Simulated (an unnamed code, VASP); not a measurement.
## SnO: VASP beside the unnamed code

```
CELL_PARAMETERS angstrom
1.80731 1.04345 7.91191
-1.80731 1.04345 7.91191
0.00000 -2.08690 7.91191
ATOMIC_POSITIONS crystal
Sn 0.92605 0.92605 0.92605
Sn 0.09242 0.09242 0.09242
O 0.01009 0.01009 0.01009
O 0.78141 0.78141 0.78141
```

Alike in both runs: functional PBE; k mesh 12 × 12 × 12; occupations gaussian, width 0.01 eV; no spin polarisation.

The unnamed code relaxed the structure, and its values are those at the end. VASP's run is a single point on that final structure, the one shown.

|  | VASP | unnamed code |
| --- | --- | --- |
| version | VASP 6.6.1 | unnamed code |
| potentials or method | VASP PAW PBE potentials, release 64 (Sn_d, O) | scalar-relativistic, plane waves, PAW |
| plane-wave cutoff (eV) | 520 | 420 |
| valence electrons in the cell | 40 | 40 |

The unnamed code gave:

```
gap on the k mesh at the Fermi level (eV) : none
pressure (GPa)                            : 0.0
rms of the force components (eV/Å)        : 0.001
```

Which values does VASP return?

gap on the k mesh at the Fermi level (eV): none; pressure (GPa): 0.2; rms of the force components (eV/Å): 0.019.

A gap of «none» marks a metal or a gap that the smearing closes.

Time and hardware:

- unnamed code: 99 s of wall time on 1 thread of an Intel Xeon 6975P-C (Granite Rapids), started by `dft run input.yaml --threads 1 --pin off --max-ram 2560MiB --backend cpu --events-out ev --progress --plain --runs-dir out`.

Each time is that of a single run on a host shared with other jobs, which can slow it. The unnamed code's time covers its whole relaxation, of 5 steps. The unnamed code was a development build. These times show the scale of the cost.
